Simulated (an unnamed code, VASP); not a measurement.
**SnO2 in VASP and in the unnamed code**

Contents of INCAR:

```
PREC = Accurate ; ENCUT = 520
EDIFF = 1E-6 ; ISMEAR = 0
SIGMA = 0.01 ; LREAL = False
LASPH = True ; NELM = 60
ALGO = Normal ; ISIF = 2
LWAVE = False ; LCHARG = False
NBANDS = 35
```

KPOINTS

```
Automatic mesh
0
Gamma
  10 10 10
```

File POSCAR:

```
SnO2
1.0
   -2.0000686112      2.0000686112      5.1236788559
    2.0000686112     -2.0000686112      5.1236788559
    2.0000686112      2.0000686112     -5.1236788559
Sn O
2 4
Direct
    0.0000000000      0.0000000000      0.0000000000
    0.7500000000      0.2500000000      0.5000000000
    0.5465225900      0.0465225900      0.5000000000
    0.2034774100      0.2034774100      0.0000000000
    0.9534774100      0.4534774100      0.5000000000
    0.7965225900      0.7965225900      0.0000000000
```

File input.yaml:

```yaml
crystal:
  lattice:
    - [-2.0000686112, 2.0000686112, 5.1236788559]
    - [2.0000686112, -2.0000686112, 5.1236788559]
    - [2.0000686112, 2.0000686112, -5.1236788559]
  atoms:
    - { symbol: Sn, position: [0.0, 0.0, 0.0] }
    - { symbol: Sn, position: [0.75, 0.25, 0.5] }
    - { symbol: O, position: [0.54652259, 0.04652259, 0.5] }
    - { symbol: O, position: [0.20347741, 0.20347741, 0.0] }
    - { symbol: O, position: [0.95347741, 0.45347741, 0.5] }
    - { symbol: O, position: [0.79652259, 0.79652259, 0.0] }
kpoints:
  mp_grid: { grid: [10, 10, 10] }
  band_path:
    path:
      - [0.0, 0.0, 0.0]
      - [0.0, 0.0, 0.5]
      - [0.25, 0.25, 0.25]
      - [0.0, 0.5, 0.0]
      - [0.5, 0.5, -0.5]
      - [0.2880948261, 0.7119051739, -0.2880948261]
      - [-0.2880948261, 0.2880948261, 0.2880948261]
      - [-0.0761896521, 0.0761896521, 0.5]
      - [0.5, 0.5, -0.0761896521]
      - [0.1875, 0.1875, 0.270833]
    npoints: 1
hamiltonian:
  xc: lda
scf:
  occupations: { method: fixed }
  n_extra_bands: 5
output:
  forces: true
  stress: true
  eigenvalues: true
```

Alike in both runs: functional LDA; k mesh 10 × 10 × 10; no spin polarisation.

|  | VASP | unnamed code |
| --- | --- | --- |
| version | VASP 6.6.1 | unnamed code |
| potentials or method | VASP PAW LDA potentials, release 64 (Sn_d, O) | unnamed-code PAW |
| plane-wave cutoff (eV) | 520 | 420 |
| occupations | gaussian, width 0.01 eV | fixed |
| valence electrons in the cell | 52 | 52 |
| task | single point | band structure |

|  | VASP | unnamed code | unnamed code less VASP |
| --- | --- | --- | --- |
| gap on the k mesh at the Fermi level (eV) | 1.52 | 1.49 | -0.029 |
| least direct gap on the mesh (eV) | 1.91 | 1.88 | -0.031 |
| pressure (GPa) | -3.0 | -3.9 | -0.85 |
| traceless stress, the component that is largest in VASP (GPa) | -0.62 | -0.83 | -0.209 |
| rms of the force components (eV/Å) | 0.074 | 0.091 | +0.0161 |

LDA's correlation is that of Perdew and Zunger in VASP and of Perdew and Wang (1992) in the unnamed code. Atom by atom the forces differ by 0.016 eV/Å (rms over components).

Run times:

|  | VASP | unnamed code |
| --- | --- | --- |
| wall time | not given | 5.5 s |
| run on | 1 core | 2 threads |
| processor | AMD EPYC 9R45 (Zen 5) | AMD EPYC 7R13 (Zen 3) |
| launch command | `mpirun -np 1 vasp_std > vasp.out` | `dft run input.yaml --threads 2 --pin off --max-ram 29491MiB --backend cpu --events-out ev --progress --plain --runs-dir out` |

Each time is that of a single run on a shared host, so it is rough. A time includes anything else that the run computed. The unnamed code was a development build.
